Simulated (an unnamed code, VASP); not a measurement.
**Two plane-wave programs on ZnS**

File INCAR:

```
PREC = Accurate ; ENCUT = 520
EDIFF = 1E-6 ; ISMEAR = 0
SIGMA = 0.05 ; LREAL = False
LASPH = True ; NELM = 60
ALGO = Normal ; ISIF = 2
LWAVE = False ; LCHARG = False
GGA = PS ; NBANDS = 46
```

File KPOINTS:

```
Automatic mesh
0
Gamma
  7 7 3
```

POSCAR

```
ZnS
1.0
   -2.7046500000     -2.7046500000      0.0000000000
    2.7046500000     -2.7046500000      0.0000000000
    0.0000000000      0.0000000000     10.8186000000
Zn S
4 4
Direct
    0.0000000000      0.0000000000      0.0000000000
    0.5000000000      0.5000000000      0.2500000000
    0.0000000000      0.0000000000      0.5000000000
    0.5000000000      0.5000000000      0.7500000000
    0.5000000000      0.0000000000      0.3750000000
    0.0000000000      0.5000000000      0.6250000000
    0.5000000000      0.0000000000      0.8750000000
    0.0000000000      0.5000000000      0.1250000000
```

Input for the unnamed code:

```yaml
crystal:
  lattice:
    - [-2.70465, -2.70465, 0.0]
    - [2.70465, -2.70465, 0.0]
    - [0.0, 0.0, 10.8186]
  atoms:
    - { symbol: Zn, position: [0.0, 0.0, 0.0] }
    - { symbol: Zn, position: [0.5, 0.5, 0.25] }
    - { symbol: Zn, position: [0.0, 0.0, 0.5] }
    - { symbol: Zn, position: [0.5, 0.5, 0.75] }
    - { symbol: S, position: [0.5, 0.0, 0.375] }
    - { symbol: S, position: [0.0, 0.5, 0.625] }
    - { symbol: S, position: [0.5, 0.0, 0.875] }
    - { symbol: S, position: [0.0, 0.5, 0.125] }
basis:
  ecutwfc: 420
kpoints:
  mp_grid: { grid: [7, 7, 3] }
hamiltonian:
  xc: pbesol
scf:
  occupations: { method: gaussian, width: 0.05 }
output:
  forces: true
  stress: true
  eigenvalues: true
  write_density: true
  write_potential: true
  elf: true
  volumetric_format: npy
```

Alike in both runs: task single point; functional PBEsol; k mesh 7 × 7 × 3; occupations gaussian, width 0.05 eV; no spin polarisation.

|  | VASP | unnamed code |
| --- | --- | --- |
| version | VASP 6.6.1 | unnamed code |
| potentials or method | VASP PAW PBE potentials, release 64 (Zn, S) | scalar-relativistic, plane waves, PAW |
| plane-wave cutoff (eV) | 520 | 420 |
| valence electrons in the cell | 72 | 72 |

```csv
,VASP,unnamed code,unnamed code less VASP
gap on the k mesh at the Fermi level (eV),1.97,1.96,-0.006
least direct gap on the mesh (eV),1.97,1.96,-0.006
pressure (GPa),-2.0,-2.2,-0.16
```

VASP's potentials were made for PBE, not for PBEsol.

How long it took:

- unnamed code: 10 s of wall time on 2 threads of an Arm Neoverse V1, started by `dft run input.yaml --threads 2 --pin off --max-ram 5120MiB --backend cpu --events-out ev --progress --plain --runs-dir out`.

Each time is that of a single run on a host shared with other jobs, which can slow it. A run may also have computed things that aren't shown. The unnamed code was a development build. These times show the scale of the cost.
